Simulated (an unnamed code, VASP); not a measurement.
BaCd3Se4 in VASP and in the unnamed code

```
CELL_PARAMETERS angstrom
5.64375 0.00000 0.00000
0.00000 5.64375 0.00000
0.00000 0.00000 5.64375
ATOMIC_POSITIONS crystal
Ba 0.00000 0.00000 0.00000
Cd 0.00000 0.50000 0.50000
Cd 0.50000 0.00000 0.50000
Cd 0.50000 0.50000 0.00000
Se 0.50000 0.00000 0.00000
Se 0.50000 0.50000 0.50000
Se 0.00000 0.00000 0.50000
Se 0.00000 0.50000 0.00000
```

Change from the starting cell: species swapped into the Mg3ZnO4 type (Pm-3m, No. 221).

Alike in both runs: task relaxation of cell and atoms; functional PBE; k mesh 2 × 2 × 2; occupations gaussian, width 0.15 eV; no spin polarisation.

|  | VASP | unnamed code |
| --- | --- | --- |
| version | VASP 6.6.1 | unnamed code |
| potentials or method | VASP PAW PBE potentials, release 64 (Ba_sv, Cd, Se), cutoff 600 eV | scalar-relativistic, plane waves, PAW |
| valence electrons in the cell | 70 | 134 |

|  | VASP | unnamed code | unnamed code less VASP |
| --- | --- | --- | --- |
| gap on the k mesh at the Fermi level, each at its own relaxed structure (eV) | none | none | - |
| relaxed volume (Å³/atom) | 28.45 | 28.11 | -0.334 |
| relaxed cell length with the largest relative difference (Å) | 6.105 | 6.081 | -0.0240 |

A gap of «none» marks a metal or a gap that the smearing closes. VASP's potentials hold 70 valence electrons a cell and the unnamed code's 134, so a difference there can come from the potentials and not from the codes.

The k mesh is coarse, so the values compare programs but aren't converged. Spin-orbit coupling is off throughout. Noted on VASP's run: the volume moved by over 15 %.

Time and hardware:

- unnamed code: 10 s of wall time on 1 thread of an AMD EPYC 9R45 (Zen 5), started by `dft run input.yaml --threads 1 --pin off --max-ram 2560MiB --backend cpu --events-out ev --progress --plain --runs-dir out`.

Each run was timed once on a shared host, so it is rough. The unnamed code's time covers its whole relaxation, of 5 steps. The unnamed code was a development build.
